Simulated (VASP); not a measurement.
# CoSi (NiAs type): single point with PBE

Crystal: CoSi (NiAs type).

```xyz
4
Lattice="3.0887 0.0000 0.0000 -1.5444 2.6749 0.0000 0.0000 0.0000 4.8138" Properties=species:S:1:pos:R:3 pbc="T T T"
Co    0.0000    0.0000    0.0000
Co    0.0000    0.0000    2.4069
Si    0.0000    1.7833    1.2034
Si    1.5444    0.8916    3.6103
```

- Program: VASP 6.6.1
- Task: single point
- Functional: PBE
- Potentials or basis: VASP PAW PBE potentials, release 64 (Co, Si)
- Cutoff: 520 eV
- k mesh: 12 × 12 × 7
- Occupations: fermi-dirac, width 0.08 eV
- Spin: no spin polarisation

```json
{
 "Pressure": "64.0 GPa",
 "Band gap on the k mesh": "zero (bands 13 and 14 overlap by 3.31 eV)"
}
```

Stress tensor (GPa, compression positive):
```
63.90  0.00  0.00
 0.00 63.90  0.00
 0.00  0.00 64.14
```

Levels at points of the mesh, in eV from the Fermi level:
```tsv
k point	band 9	band 10	band 11	band 12	band 13	band 14	band 15	band 16	band 17	band 18
(0.00, 0.00, 0.00)	-2.66	-2.66	-1.03	-1.03	1.23	4.72	4.72	6.82	7.45	7.88
(0.50, 0.00, 0.00)	-1.62	-1.59	-1.49	-1.09	-0.95	-0.66	-0.06	3.49	3.87	7.30
```

Run time: 19 s on 1 thread of Intel(R) Xeon(R) 6975P-C (Granite Rapids), on a shared host, peak memory 0.19 GiB.

Caveat: the cell stands under pressure; the run has no spin polarisation. Spin polarisation is off, so any magnetic state and its effect on volume and gap are missing.
